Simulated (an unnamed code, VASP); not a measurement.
**Two plane-wave programs on Ca**

INCAR

```
PREC = Accurate
ENCUT = 520
EDIFF = 1E-7
ISMEAR = 0
SIGMA = 0.1
LREAL = False
LASPH = True
NELM = 100
ALGO = Fast
ISIF = 2
LWAVE = False
LCHARG = True
GGA = PE
LELF = True
LVHAR = True
NBANDS = 28
```

KPOINTS

```
Automatic mesh
0
Gamma
  12 12 4
```

POSCAR

```
Ca
1.0
    3.8239081573      0.0000000000      0.0000000000
   -1.9119540786      3.3116016059      0.0000000000
    0.0000000000      0.0000000000     12.2417793759
Ca
4
Direct
    0.0000000000      0.0000000000      0.0000000000
    0.3333333300      0.6666666700      0.2500000000
    0.0000000000      0.0000000000      0.5000000000
    0.6666666700      0.3333333300      0.7500000000
```

Input for the unnamed code:

```yaml
crystal:
  lattice:
    - [3.8239081573, 0.0, 0.0]
    - [-1.9119540786, 3.3116016059, 0.0]
    - [0.0, 0.0, 12.2417793759]
  atoms:
    - { symbol: Ca, position: [0.0, 0.0, 0.0] }
    - { symbol: Ca, position: [0.33333333, 0.66666667, 0.25] }
    - { symbol: Ca, position: [0.0, 0.0, 0.5] }
    - { symbol: Ca, position: [0.66666667, 0.33333333, 0.75] }
basis:
  ecutwfc: 420
kpoints:
  mp_grid: { grid: [12, 12, 4] }
hamiltonian:
  xc: pbe
scf:
  occupations: { method: gaussian, width: 0.1 }
output:
  forces: true
  stress: true
  eigenvalues: true
```

Alike in both runs: task single point; functional PBE; k mesh 12 × 12 × 4; occupations gaussian, width 0.1 eV; no spin polarisation.

```csv
,VASP,unnamed code
version,VASP 6.6.1,unnamed code
potentials or method,"VASP PAW PBE potentials, release 64 (Ca_sv)","scalar-relativistic, plane waves, PAW"
plane-wave cutoff (eV),520,420
valence electrons in the cell,40,40
```

|  | VASP | unnamed code | unnamed code less VASP |
| --- | --- | --- | --- |
| gap on the k mesh at the Fermi level (eV) | none | none | - |
| pressure (GPa) | 1.8 | 1.8 | -0.02 |
| traceless stress, the component that is largest in VASP (GPa) | 0.67 | 0.67 | 0.000 |

A gap of «none» marks a metal or a gap that the smearing closes.
